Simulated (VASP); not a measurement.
Input of a VASP 6.6.1 run:

The input INCAR:

```
  AGGAC = 1.0
  AGGAX = 1.0
  ALDAC = 0.0
  ALDAX = 1.0
  ALGO = Normal
  EDIFF = 1E-6
  ENCUT = 520
  GGA = B5
  ISIF = 2
  ISMEAR = -1
  ISPIN = 2
  LASPH = True
  LCHARG = False
  LMAXMIX = 4
  LORBIT = 11
  LREAL = False
  LWAVE = False
  MAGMOM = 1.693 1.739 1.739
  NBANDS = 24
  NELM = 150
  PREC = Accurate
  SIGMA = 0.05
```

KPOINTS

```
k-points
0
Gamma
  12 12 17
```

The input POSCAR:

```
Co
1.0
    4.0716125598      0.0000000000      0.0000000000
   -2.0358062799      3.5261199111      0.0000000000
    0.0000000000      0.0000000000      2.5123384808
Co
3
Direct
    0.0000000000      0.0000000000      0.0000000000
    0.3333333333      0.6666666667      0.5000000000
    0.6666666667      0.3333333333      0.5000000000
```

Potentials or basis: VASP PAW PBE potentials, release 64 (Co).

Run with:

```bash
$ cat potpaw_PBE.64/Co/POTCAR > POTCAR
$ mpirun -np 1 vasp_std > vasp.out
```

(1) Estimate the pressure.

(2) What does it give for the site moments?

(3) Predict the band gap on the k mesh.

(4) Estimate the net moment.

Answers

(1) -6.7 GPa.

(2) Co +1.67, +1.71 (each value once) μB.

(3) zero (filled and empty bands overlap).

(4) 5.01 μB per cell.

Caveat: the cell stands under tension; the PAW data sets were made with another functional, which shifts forces and pressure a little.

The BLYP single point behind this (3 atoms in its input) needed 3.3 min (wall time) on one MPI rank of Intel Xeon 8481C. The host was shared with other jobs, which can slow a run.
